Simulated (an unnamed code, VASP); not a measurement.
# One calculation of SiC, two programs

```xyz
8
Lattice="4.3563 0.0000 0.0000 0.0000 -4.3563 0.0000 0.0000 0.0000 -4.3563" Properties=species:S:1:pos:R:3 pbc="T T T"
Si    0.0000    0.0000    0.0000
Si    2.1781   -2.1781    0.0000
Si    2.1781    0.0000   -2.1781
Si    0.0000   -2.1781   -2.1781
C     3.2672   -3.2672   -3.3872
C     1.0891   -1.0891   -3.2672
C     1.0891   -3.2672   -1.0891
C     3.2672   -1.0891   -1.0891
```

Alike in both runs: task single point; functional r2SCAN; k mesh 6 × 6 × 6; occupations gaussian, width 0.05 eV; no spin polarisation.

|  | VASP | unnamed code |
| --- | --- | --- |
| version | VASP 6.6.1 | unnamed code |
| potentials or method | VASP PAW PBE potentials, release 64 (Si, C) | scalar-relativistic, plane waves, PAW |
| plane-wave cutoff (eV) | 520 | 500 |
| valence electrons in the cell | 32 | 32 |

```csv
,VASP,unnamed code,unnamed code less VASP
gap on the k mesh at the Fermi level (eV),1.57,1.56,-0.011
least direct gap on the mesh (eV),1.57,1.56,-0.011
pressure (GPa),0.4,0.6,+0.19
"traceless stress, the component that is largest in VASP (GPa)",-1.82,-1.83,-0.017
rms of the force components (eV/Å),0.666,0.667,+0.0010
```

VASP's potentials were made for PBE, not for r2SCAN. Atom by atom the forces differ by 0.002 eV/Å (rms over components).

Run times:

|  | VASP | unnamed code |
| --- | --- | --- |
| wall time | not given | 22 s |
| run on | 1 core | 1 thread |
| processor | Intel Xeon 6975P-C (Granite Rapids) | Intel Xeon Platinum 8259CL (Skylake/Cascade Lake) |
| launch command | `mpirun -np 1 vasp_std > vasp.out` | `dft run input.yaml --threads 1 --pin off --max-ram 2560MiB --backend cpu --events-out ev --progress --plain --runs-dir out` |

Each time is that of a single run on a host shared with other jobs, which can slow it. A run may also have computed things that aren't shown. The unnamed code was a development build. These times show the scale of the cost.
